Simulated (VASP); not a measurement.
Runs of VASP 6.6.1 on BP. It takes space group Pm-3m (No. 221, cubic). Conventional cell: a = 2.708 Å, b = 2.708 Å, c = 2.708 Å, α = 90.00°, β = 90.00°, γ = 90.00°. Within 3.1 Å of B (site symmetry m-3m) lie 8 P at 2.35 Å and 6 B at 2.71 Å. P (site symmetry m-3m) has 8 B at 2.35 Å and 6 P at 2.71 Å within 3.1 Å. 

| level | k mesh | cutoff (eV) | grid for exact exchange (PRECFOCK) | share of exact exchange | screening parameter | gap on the mesh (eV) | pressure (GPa) |
| --- | --- | --- | --- | --- | --- | --- | --- |
| PBE | 4 × 4 × 4 | 500 | - | - | - | none | (a) |
| PBE | 6 × 6 × 6 | 500 | - | - | - | none | 3.9 |
| PBE-based global hybrid with 35 % exact exchange | 4 × 4 × 4 | 420 | Normal | 0.35 | - | none | (b) |
| r2SCAN | 6 × 6 × 6 | 550 | - | - | - | none | 3.8 |
| PBE-based screened hybrid with 5 % exact exchange | 4 × 4 × 4 | 420 | Normal | 0.05 | 0.1 1/Å | none | -3.3 |

Alike in all rows: task single point; potentials or basis VASP PAW PBE potentials, release 64 (B, P); no spin polarisation; cell as given; smearing fermi-dirac 0.02 eV.

Task: Fill in the values left out.

Result: (a) -2.4; (b) -8.7.

Caveats: all runs use coarse meshes; the structure was generated, so it needn't be the stable form of BP; the PAW data sets were made with another functional, which shifts forces and pressure a little (at least some runs).

A gap of «none» marks levels without a gap at the run's occupations.

Timing: 5 timed runs behind this (inputs of 2 atoms) needed 3.3 to 54 s of wall time each (median 23 s), on one MPI rank of AMD EPYC 7R43 (Zen 3). For example: PBE single point (2 runs), 3.3 to 4.9 s each; r2SCAN single point, 23 s. Launch command: `mpirun -np 1 vasp_std > vasp.out`. This isn't a like-for-like benchmark. The hosts were shared with other jobs, which can slow a run.
